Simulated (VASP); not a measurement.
# TiSi (Cmmm) in VASP: single point with PBEsol

Aim: the single point of TiSi with PBEsol.

Program: VASP 6.6.1. These are calculated values, not measurements. Logs are shortened: lines on timing, memory, paths and dates and some standing lists are left out, and cuts for length are marked.

## Step 1: The cell of the first run

The structure is orthorhombic, space group Cmmm (No. 65). Conventional cell: a = 3.569 Å, b = 4.170 Å, c = 3.802 Å, α = 90.00°, β = 90.00°, γ = 90.00°. Ti (site symmetry mmm) has 8 Si at 2.61 to 2.82 Å and 4 Ti at 2.74 Å within 3.4 Å. Within 3.4 Å of Si (site symmetry mmm) lie 8 Ti at 2.61 to 2.82 Å and 4 Si at 2.74 Å.

## Step 2: Single point, PBEsol

The input, INCAR:

```
SYSTEM = TiSi
ALGO = Normal ; EDIFF = 1E-6
ENCUT = 500 ; GGA = PS
GGA_COMPAT = .FALSE. ; ISIF = 2
ISMEAR = 1 ; LASPH = .TRUE.
LCHARG = .FALSE. ; LREAL = .FALSE.
LWAVE = .FALSE. ; NBANDS = 15
NELM = 120 ; PREC = Accurate
SIGMA = 0.05
```

The input, KPOINTS:

```
k-points
0
G
  9 9 7
  0 0 0
```

The input, POSCAR:

```
TiSi
1.0
    1.7845846661     -2.0849352512      0.0000000000
    1.7845846661      2.0849352512      0.0000000000
    0.0000000000      0.0000000000      3.8020173266
Ti Si
1 1
Direct
    0.5000000000      0.5000000000      0.0000000000
    0.0000000000      0.0000000000      0.5000000000
```

Potentials or basis: VASP PAW PBE potentials, release 64 (Ti_sv, Si).

Run with:

```console
cat potpaw_PBE.64/Ti_sv/POTCAR potpaw_PBE.64/Si/POTCAR > POTCAR
mpirun -np 1 vasp_std > vasp.out
```

OUTCAR:

```text
SYSTEM = TiSi
   EDIFF = 1E-6
   ENCUT = 500
   GGA = PS
   ISIF = 2
   ISMEAR = 1
   LASPH = .TRUE.
   LREAL = .FALSE.
   NELM = 120
   PREC = Accurate

 ion  position               nearest neighbor table
   1  0.500  0.500  0.000-   2 2.61   2 2.61   2 2.61   2 2.61   2 2.82   2 2.82   2 2.82   2 2.82

   2  0.000  0.000  0.500-   1 2.61   1 2.61   1 2.61   1 2.61   1 2.82   1 2.82   1 2.82   1 2.82

  LATTYP: Found a base centered orthorhombic cell.
 ALAT       =     3.5691693322
 B/A-ratio  =     1.1683027938
 C/A-ratio  =     1.0652387076

  Lattice vectors:

 A1 = (   1.7845846661,  -2.0849352512,   0.0000000000)
 A2 = (   1.7845846661,   2.0849352512,   0.0000000000)
 A3 = (   0.0000000000,   0.0000000000,   3.8020173266)

Analysis of symmetry for initial positions (statically):
=====================================================================
 Subroutine PRICEL returns:
 Original cell was already a primitive cell.

 Routine SETGRP: Setting up the symmetry group for a
 base centered orthorhombic supercell.

 Subroutine GETGRP returns: Found  8 space group operations
 (whereof  8 operations were pure point group operations)
 out of a pool of  8 trial point group operations.

The static configuration has the point symmetry D_2h.

Analysis of symmetry for dynamics (positions and initial velocities):
=====================================================================
 Subroutine PRICEL returns:
 Original cell was already a primitive cell.

 Routine SETGRP: Setting up the symmetry group for a
 base centered orthorhombic supercell.

 Subroutine GETGRP returns: Found  8 space group operations
 (whereof  8 operations were pure point group operations)
 out of a pool of  8 trial point group operations.

The dynamic configuration has the point symmetry D_2h.

 Subroutine INISYM returns: Found  8 space group operations
 (whereof  8 operations are pure point group operations),
 and found     1 'primitive' translations

----------------------------------------------------------------------------------------

                                     Primitive cell

  volume of cell :      28.2927

  direct lattice vectors                    reciprocal lattice vectors
     1.784584666 -2.084935251  0.000000000     0.280177236 -0.239815601  0.000000000
     1.784584666  2.084935251  0.000000000     0.280177236  0.239815601  0.000000000
     0.000000000  0.000000000  3.802017327     0.000000000  0.000000000  0.263018265

  length of vectors
     2.744393819  2.744393819  3.802017327     0.368796429  0.368796429  0.263018265

  position of ions in fractional coordinates (direct lattice)
     0.500000000  0.500000000  0.000000000
     0.000000000  0.000000000  0.500000000

  ion indices of the primitive-cell ions
   primitive index   ion index
                 1           1
                 2           2

----------------------------------------------------------------------------------------

 KPOINTS: k-points

Automatic generation of k-mesh.
 Grid dimensions read from file:
 generate k-points for:    9    9    7

 Generating k-lattice:

  Cartesian coordinates                     Fractional coordinates (reciprocal lattice)
     0.031130804 -0.026646178  0.000000000     0.111111111  0.000000000  0.000000000
     0.031130804  0.026646178  0.000000000     0.000000000  0.111111111  0.000000000
     0.000000000  0.000000000  0.037574038     0.000000000  0.000000000  0.142857143

  Length of vectors
     0.040977381  0.040977381  0.037574038

  Shift w.r.t. Gamma in fractional coordinates (k-lattice)
     0.000000000  0.000000000  0.000000000

 Subroutine IBZKPT returns following result:
 ===========================================

 Found    100 irreducible k-points:

 Following reciprocal coordinates:
            Coordinates               Weight
  0.000000  0.000000  0.000000      1.000000
  0.111111  0.000000  0.000000      4.000000
  0.222222  0.000000  0.000000      4.000000
  0.333333  0.000000  0.000000      4.000000
  0.444444  0.000000  0.000000      4.000000
  0.111111  0.111111  0.000000      2.000000
[... 16 lines left out ...]
 -0.333333  0.333333  0.000000      2.000000
  0.444444  0.444444  0.000000      2.000000
 [... further k-points ...]
   k-points           NKPTS =    100   k-points in BZ     NKDIM =    100   number of bands    NBANDS=     15
   number of dos      NEDOS =    301   number of ions     NIONS =      2
   total plane-waves  NPLWV =  11200
   dimension x,y,z NGX =    20 NGY =   20 NGZ =   28
   dimension x,y,z NGXF=    40 NGYF=   40 NGZF=   56
   ions per type =               1   1
   NGX,Y,Z   is equivalent  to a cutoff of  12.12, 12.12, 12.24 a.u.
   NGXF,Y,Z  is equivalent  to a cutoff of  24.23, 24.23, 24.49 a.u.
 SYSTEM =  TiSi
   PREC   = accura    normal or accurate (medium, high low for compatibility)
   ISTART =      0    job   : 0-new  1-cont  2-samecut
   ICHARG =      2    charge: 1-file 2-atom 10-const
   ISPIN  =      1    spin polarized calculation?
   LNONCOLLINEAR =      F non collinear calculations
   LSORBIT =      F    spin-orbit coupling
   LASPH  =      T    aspherical Exc in radial PAW
   ENCUT  =  500.0 eV  36.75 Ry    6.06 a.u.   5.00  5.00  6.93*2*pi/ulx,y,z
   NELM   =    120;   NELMIN=  2; NELMDL= -5     # of ELM steps
   EDIFF  = 0.1E-05   stopping-criterion for ELM
   LREAL  =      F    real-space projection
   EDIFFG = 0.1E-04   stopping-criterion for IOM
   NSW    =      0    number of steps for IOM
   IBRION =     -1    ionic relax: 0-MD 1-quasi-New 2-CG
   NFREE  =      0    steps in history (QN), initial steepest desc. (CG)
   ISIF   =      2    stress and relaxation
   ISYM   =      2    0-nonsym 1-usesym 2-fastsym
   POTIM  = 0.5000    time-step for ionic-motion
   TEBEG  =    0.0;   TEEND  =   0.0 temperature during run
   PSTRESS=    0.0 pullay stress
   NELECT =      16.0000    total number of electrons
   NUPDOWN=      -1.0000    fix difference up-down
   EMIN   =  10.00;   EMAX   =-10.00  energy-range for DOS
   EFERMI =   0.00;   METHOD = LEGACY
   ISMEAR =     1;   SIGMA  =   0.05  broadening in eV -4-tet -1-fermi 0-gaus
   EFERMI_NEDOS =   21; number of points for ismear=-14 and -15
   IALGO  =     38    algorithm
   IMIX   =      4    mixing-type and parameters
     AMIX     =   0.40;   BMIX     =  1.00
     AMIX_MAG =   1.60;   BMIX_MAG =  1.00
  volume/ion in A,a.u.               =      14.15        95.46
  Fermi-wavevector in a.u.,A,eV,Ry     =   1.353807  2.558325 24.936683  1.832794
  Thomas-Fermi vector in A             =   2.481032
   LORBIT       =      0    0 simple, 1 ext, 2 COOP (PROOUT), +10 PAW based schemes
   GGA     = PS    functional components
   LHFCALC =     F    Hartree Fock is set to
   AEXX    =    0.0000 exact exchange contribution
   IVDW    =     0    specifies the selected vdW correction
   LEPSILON=     F    determine dielectric tensor
   LRPA    =     F    only Hartree local field effects (RPA)
 non-spin polarized calculation
 Methfessel and Paxton  Order N= 1 SIGMA  =   0.05
  energy-cutoff  :      500.00
  volume of cell :       28.29
 maximum number of plane-waves:       738
   NGX =  9   NGY =  9   NGZ = 13

 number of electron      16.0000010 magnetization

 Free energy of the ion-electron system (eV)
  ---------------------------------------------------
  ext. energy  EPLUGINS =         0.00000000
  ---------------------------------------------------
  free energy    TOTEN  =       -15.32506350 eV

  energy without entropy =      -15.32509151  energy(sigma->0) =      -15.32507284

 E-fermi :  10.3748     XC(G=0): -11.9906

 val. band max:       10.3716892988   @ k =   0.0000   0.0000   0.2857
 cond. band min:      10.4123316602   @ k =   0.4444   0.2222   0.2857
 fundamental gap:      0.0406423614
 Fermi energy:        10.3747836535

 k-point     1 :       0.0000    0.0000    0.0000
  band No.  band energies     occupation
      1     -45.9642      2.00000
      2     -22.4845      2.00000
      3     -22.0287      2.00000
      4     -21.8973      2.00000
      5      -1.4935      2.00000
      6       7.8852      2.00000
      7       8.6261      2.00000
      8       9.2633      2.00000
      9      12.1919      0.00000
     10      12.8902      0.00000
     11      13.4977      0.00000
     12      15.9870      0.00000
     13      16.7763      0.00000
     14      16.9026      0.00000
     15      18.9997      0.00000

 k-point     2 :       0.1111    0.0000    0.0000
  band No.  band energies     occupation
      1     -45.9543      2.00000
      2     -22.4744      2.00000
      3     -22.0750      2.00000
      4     -21.9246      2.00000
      5      -1.2364      2.00000
      6       8.0903      2.00000
      7       8.4596      2.00000
      8       9.2565      2.00000
      9      12.4066      0.00000
     10      12.9345      0.00000
     11      13.2141      0.00000
     12      14.5445      0.00000
     13      16.7013      0.00000
     14      16.9554      0.00000
     15      20.2603      0.00000

 k-point     3 :       0.2222    0.0000    0.0000
  band No.  band energies     occupation
      1     -45.9289      2.00000
      2     -22.4490      2.00000
      3     -22.2475      2.00000
      4     -21.9352      2.00000
      5      -0.4814      2.00000
      6       8.0764      2.00000
      7       8.3157      2.00000
      8       8.9305      2.00000
      9      12.7174      0.00000
     10      12.7364      0.00000
     11      12.9988      0.00000
     12      13.3370      0.00000
     13      16.7582      0.00000
     14      17.3778      0.00000
     15      21.2000      0.00000

 k-point     4 :       0.3333    0.0000    0.0000
  band No.  band energies     occupation
      1     -45.8999      2.00000
      2     -22.4593      2.00000
      3     -22.4199      2.00000
      4     -21.9263      2.00000
      5       0.7268      2.00000
      6       6.6647      2.00000
      7       7.6842      2.00000
      8       9.2612      2.00000
      9      12.2965      0.00000
     10      12.8246      0.00000
     11      13.3983      0.00000
     12      14.2795      0.00000
     13      16.3721      0.00000
     14      18.1190      0.00000
     15      19.8758      0.00000
[... 307 lines left out ...]
 k-point    22 :      -0.4444    0.3333    0.0000
  band No.  band energies     occupation
      1     -45.8224      2.00000
      2     -22.5170      2.00000
      3     -22.3589      2.00000
      4     -22.3469      2.00000
      5       3.2700      2.00000
      6       6.7584      2.00000
      7       8.8885      2.00000
      8       9.0102      2.00000
      9      10.3708      1.13299
     10      10.6253     -0.00000
     11      13.9630      0.00000
     12      14.6256      0.00000
     13      14.7359      0.00000
     14      17.0094      0.00000
     15      19.0582      0.00000

 k-point    23 :      -0.3333    0.3333    0.0000
  band No.  band energies     occupation
      1     -45.8410      2.00000
      2     -22.3968      2.00000
      3     -22.3649      2.00000
      4     -22.3590      2.00000
      5       2.0714      2.00000
      6       7.7631      2.00000
      7       8.7859      2.00000
      8       9.4725      2.00000
      9      10.5409     -0.00003
     10      10.8585     -0.00000
     11      13.7088      0.00000
     12      14.6738      0.00000
     13      14.8302      0.00000
     14      16.2956      0.00000
     15      19.0615      0.00000

 k-point    24 :       0.4444    0.4444    0.0000
  band No.  band energies     occupation
      1     -45.8043      2.00000
      2     -22.5293      2.00000
      3     -22.4598      2.00000
      4     -22.3296      2.00000
      5       4.6258      2.00000
      6       6.7246      2.00000
      7       7.7814      2.00000
      8       9.5406      2.00000
      9       9.7543      2.00000
     10      10.1066      2.00000
     11      13.8623      0.00000
     12      14.1867      0.00000
     13      14.6009      0.00000
     14      17.4877      0.00000
     15      20.1867      0.00000

 [... further k-points ...]

------------------------ aborting loop because EDIFF is reached ----------------------------------------

  FORCE on cell =-STRESS in cart. coord.  units (eV):
  Direction    XX          YY          ZZ          XY          YZ          ZX
  --------------------------------------------------------------------------------------
  -------------------------------------------------------------------------------------
  Total        0.0150062     -0.0379669      0.0418440      0.0000000      0.0000000      0.0000000
  in kB        0.8497805     -2.1500169      2.3695723      0.0000000      0.0000000      0.0000000
  external PRESSURE =       0.3564453 kB  Pullay stress =       0.0000000 kB

 VOLUME and BASIS-vectors are now :
 -----------------------------------------------------------------------------
  energy-cutoff  :      500.00
  volume of cell :       28.29
      direct lattice vectors                 reciprocal lattice vectors
     1.784584666 -2.084935251  0.000000000     0.280177236 -0.239815601  0.000000000
     1.784584666  2.084935251  0.000000000     0.280177236  0.239815601  0.000000000
     0.000000000  0.000000000  3.802017327     0.000000000  0.000000000  0.263018265

 POSITION                                       TOTAL-FORCE (eV/Angst)
 -----------------------------------------------------------------------------------
      1.78458      0.00000      0.00000        -0.000000      0.000000      0.000000
      0.00000      0.00000      1.90101         0.000000      0.000000      0.000000
 -----------------------------------------------------------------------------------
    total drift:                                0.000000      0.000000     -0.000000

  FREE ENERGIE OF THE ION-ELECTRON SYSTEM (eV)
  ---------------------------------------------------
  free  energy   TOTEN  =       -15.3250635003 eV

  energy  without entropy=      -15.3250915110  energy(sigma->0) =      -15.32507284
```

Wall time 21 s (1 thread of Intel Xeon 8481C, shared host); peak memory 0.16 GiB.

Results:

```yaml
Free_energy: -15.3251 eV
Pressure: 0.0 GPa
Band_gap_on_the_k_mesh: zero (bands 8 and 9 overlap by 1.48 eV)
```

Levels at points of the mesh, in eV from the Fermi level:
| k point | band 5 | band 6 | band 7 | band 8 | band 9 | band 10 | band 11 | band 12 |
| --- | --- | --- | --- | --- | --- | --- | --- | --- |
| (0.00, 0.00, 0.00) | -11.87 | -2.49 | -1.75 | -1.11 | 1.82 | 2.52 | 3.12 | 5.61 |

Caveat: the PAW data sets were made with another functional, which shifts forces and pressure a little.

The gap in the log of VASP goes by the Fermi energy; the results here count the filled bands.